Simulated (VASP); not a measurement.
Rb3Na: single point with LDA

The system is Rb3Na.

```xyz
4
Lattice="0.0000 5.3358 5.3358 5.3358 0.0000 5.3358 5.3358 5.3358 0.0000" Properties=species:S:1:pos:R:3 pbc="T T T"
Rb    2.6679    2.6679    2.6679
Rb    8.0037    8.0037    8.0037
Rb    5.3358    5.3358    5.3358
Na    0.0000    0.0000    0.0000
```

| Item | Value |
| --- | --- |
| Program | VASP 6.6.1 |
| Task | single point |
| Functional | LDA |
| Potentials or basis | VASP PAW LDA potentials, release 64 (Rb_sv, Na_pv) |
| Cutoff | 500 eV |
| k mesh | 6 × 6 × 6 |
| Occupations | gaussian, width 0.05 eV |
| Spin | no spin polarisation |

```yaml
Pressure: -0.5 GPa
Band_gap_on_the_k_mesh: zero (bands 17 and 18 overlap by 1.52 eV)
```

Levels at points of the mesh, in eV from the Fermi level:
```csv
k point,band 13,band 14,band 15,band 16,band 17,band 18,band 19,band 20,band 21,band 22
"(0.00, 0.00, 0.00)",-12.85,-12.85,-12.85,-2.19,1.20,1.20,1.20,1.56,1.56,1.80
"(0.50, 0.00, 0.00)",-12.86,-12.85,-12.85,-1.09,-1.00,1.03,1.03,1.56,1.60,1.60
"(0.50, 0.50, 0.00)",-12.86,-12.86,-12.86,-0.77,-0.65,0.16,0.50,0.88,0.88,2.52
```

Wall time 2.2 min on 1 thread of Intel Xeon 8481C (shared host), peak memory 0.36 GiB.
